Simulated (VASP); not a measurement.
**WF2: relaxation of cell and atoms with PBE**

WF2:

```
CELL_PARAMETERS angstrom
5.89266 0.00000 0.00000
0.00000 5.89266 0.00000
0.00000 0.00000 2.45320
ATOMIC_POSITIONS crystal
W 0.00000 0.00000 0.00000
W 0.50000 0.50000 0.50000
F 0.24578 0.24578 0.00000
F 0.75422 0.75422 0.00000
F 0.74578 0.25422 0.50000
F 0.25422 0.74578 0.50000
```

| Quantity | Value |
| --- | --- |
| Program | VASP 6.6.1 |
| Task | relaxation of cell and atoms |
| Functional | PBE |
| Potentials or basis | VASP PAW PBE potentials, release 64 (W_sv, F) |
| Cutoff | 600 eV |
| k mesh | 6 × 6 × 14 |
| Occupations | gaussian, width 0.1 eV |
| Spin | no spin polarisation |
| Dipole correction | no |
| Further INCAR settings | ALGO = Normal; EDIFF = 1e-06; IBRION = 2; EDIFFG = -0.01; NSW = 100; ISIF = 3 |

```yaml
Relaxed_volume: 14.29 Å³/atom
Relaxed_cell: a = 5.876 Å, b = 5.876 Å, c = 2.482 Å, α = 90.00°, β = 90.00°, γ = 90.00°
Space_group_after_relaxing_to_0.1_Å: P4_2/mnm (No. 136)
Energy_gained_by_relaxing: 2.6 meV/atom
Ionic_steps: 7
Pressure_after_relaxing: 0.0 GPa
Band_gap_on_the_k_mesh: zero (bands 28 and 29 overlap by 0.54 eV)
```

Step by step:
```tsv
step	energy change (eV)	largest force (eV/Å)	pressure (GPa)	volume (Å³)
1	0.0000	0.1281	1.59	85.18
2	-0.0094	0.0281	-1.41	86.92
3	-0.0133	0.0604	-0.39	86.29
4	-0.0147	0.0686	-0.01	85.96
5	-0.0148	0.0733	0.19	85.79
6	-0.0157	0.0270	0.06	85.74
7	-0.0158	0.0006	-0.01	85.71
```

Final structure:
```yaml
crystal:
  lattice:
    - [5.87602, 0.00000, 0.00000]
    - [0.00000, 5.87602, 0.00000]
    - [0.00000, 0.00000, 2.48242]
  atoms:
    - { symbol: W, position: [0.00000, 0.00000, 0.00000] }
    - { symbol: W, position: [0.50000, 0.50000, 0.50000] }
    - { symbol: F, position: [0.24763, 0.24763, 0.00000] }
    - { symbol: F, position: [0.75237, 0.75237, 0.00000] }
    - { symbol: F, position: [0.74763, 0.25237, 0.50000] }
    - { symbol: F, position: [0.25237, 0.74763, 0.50000] }
```

Levels at points of the mesh, in eV from the Fermi level:
```tsv
k point	band 25	band 26	band 27	band 28	band 29	band 30	band 31	band 32
(0.00, 0.00, 0.00)	-5.16	-5.04	-1.34	-0.22	0.21	0.45	2.84	2.84
(0.50, 0.00, 0.00)	-4.93	-4.93	-0.42	-0.42	0.84	0.84	2.87	2.87
(0.50, 0.50, 0.00)	-5.09	-5.09	-0.33	-0.33	0.28	0.28	2.85	2.85
(0.00, 0.00, 0.50)	-2.29	-2.29	-1.27	-1.27	0.47	0.47	1.25	1.25
(0.50, 0.00, 0.50)	-2.60	-2.60	-1.79	-1.79	0.48	0.48	1.62	1.62
(0.50, 0.50, 0.50)	-2.37	-2.37	-1.30	-1.30	0.42	0.42	1.34	1.34
```

Wall time 10 min on 1 thread of Intel Xeon 8481C (shared host), peak memory 0.37 GiB.

Caveat: spin-orbit coupling is left out, which moves the levels of the heavy elements.
